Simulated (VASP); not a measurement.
Input of a VASP 6.6.1 run:

Contents of INCAR:

```
PREC = Accurate ; ENCUT = 520
EDIFF = 1E-6 ; ISMEAR = 0
SIGMA = 0.01 ; LREAL = Auto
LASPH = T ; NELM = 150
ALGO = Normal ; ISIF = 2
LWAVE = F ; LCHARG = F
ISPIN = 2 ; MAGMOM = 0 0 0 0 0 0 0 0 0 0.01 0 0 0 0 0 0 0 0 0 0 0 0 0 0 0 0 0 0 0 0 0 0 0 0 0 0 0 0 0 0 0.01 0 0 0 0 0 0 0 0 0 0 0 0 0 0 0 0 0 0 0 0 0 0 0 0 0 0 0 0 0 0 0.02 0 0 0 0 0 0 0 0 0 0 0 0 0 0 0.26 0 0 0 0.02 0 0 0 0 0 0 0 0 0 0 0 0.27 0 0 0 0.01 0 0 0 0 0 0 0 0 0 0 0 0.02 0 0 0 0.02 0 0 0
LORBIT = 11 ; NUPDOWN = 1.0
GGA = PE ; NBANDS = 325
NELECT = 505.0 ; LUSENCCL = F
```

KPOINTS

```
Automatic mesh
0
Gamma
  1 1 1
  0.25 0.25 0.25
```

Contents of POSCAR:

```
BN
1.0
    9.9533750500     -0.0000000029      0.0000000000
   -4.9766875225      8.6198756414      0.0000000000
    0.0000000000      0.0000000000     12.9909657500
B N
63 63
Direct
    0.0841779463      0.1668956716      0.1257801112
    0.1627125926      0.0746378207      0.3746098002
    0.0840797352      0.1670126126      0.6234510623
    0.1670499500      0.0835362850      0.8746963683
    0.0843262942      0.4169493941      0.1267109316
    0.1878113081      0.3294584462      0.3745264348
[... 118 lines left out ...]
    0.8337474034      0.9168261775      0.8746284999
    0.9173101213      0.8336055230      0.6235630520
```

Potentials or basis: VASP PAW PBE potentials, release 64 (B, N).

Run with:

```console
$ cat potpaw_PBE.64/B/POTCAR potpaw_PBE.64/N/POTCAR > POTCAR
$ mpirun -np 1 vasp_std > vasp.out
```

(1) Predict the largest force.

## Answers

(1) 0.065 eV/Å.

Caveat: the k points lie up to 0.36 Å⁻¹ apart; the cell carries a net charge on a neutralising background, which shifts energy and pressure; the total moment is fixed, so each spin has its own Fermi level and the state may be an excited one.

Timing: the PBE single point behind this (126 atoms in its input) needed 9.3 min (wall time) on one NVIDIA H100 GPU, with one MPI rank of AMD EPYC 7R13 (Zen 3). The host and GPU were shared, so the time is rough.
